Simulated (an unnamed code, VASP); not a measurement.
**LiNbO3: VASP beside the unnamed code**

```
CELL_PARAMETERS angstrom
2.56836 1.48285 4.62893
-2.56836 1.48285 4.62893
0.00000 -2.96569 4.62893
ATOMIC_POSITIONS crystal
Li 0.70545 0.70545 0.70545
Li 0.20545 0.20545 0.20545
Nb 0.98744 0.98744 0.98744
Nb 0.48744 0.48744 0.48744
O 0.87988 0.26809 0.62559
O 0.62559 0.87988 0.26809
O 0.26809 0.62559 0.87988
O 0.76809 0.37988 0.12559
O 0.37988 0.12559 0.76809
O 0.12559 0.76809 0.37988
```

Alike in both runs: functional r2SCAN; k mesh 6 × 6 × 6; occupations gaussian, width 0.02 eV; no spin polarisation.

The unnamed code relaxed the structure, and its values are those at the end. VASP's run is a single point on that final structure, the one shown.

|  | VASP | unnamed code |
| --- | --- | --- |
| version | VASP 6.6.1 | unnamed code |
| potentials or method | VASP PAW PBE potentials, release 64 (Li_sv, Nb_sv, O) | scalar-relativistic, plane waves, PAW |
| plane-wave cutoff (eV) | 520 | 500 |
| valence electrons in the cell | 68 | 68 |

The unnamed code gave:

* gap on the k mesh at the Fermi level (eV): 4.05
* least direct gap on the mesh (eV): 4.09
* rms of the force components (eV/Å): 0.000

Problem. Estimate VASP's values.

Solution. gap on the k mesh at the Fermi level (eV): 4.04; least direct gap on the mesh (eV): 4.08; rms of the force components (eV/Å): 0.020.

VASP's potentials were made for PBE, not for r2SCAN.

Noted on VASP's run: the cutoff is under 1.25 times that of the potentials, so the pressure is a little rough.

Run times:

- unnamed code: 40 s of wall time on 8 threads of an Arm Neoverse V1, started by `dft run input.yaml --threads 8 --pin off --max-ram 22528MiB --backend cpu --events-out ev --progress --plain --runs-dir out`.

Each time is that of a single run on a host shared with other jobs, which can slow it. The unnamed code's time covers its whole relaxation, of 8 steps. The unnamed code was a development build.
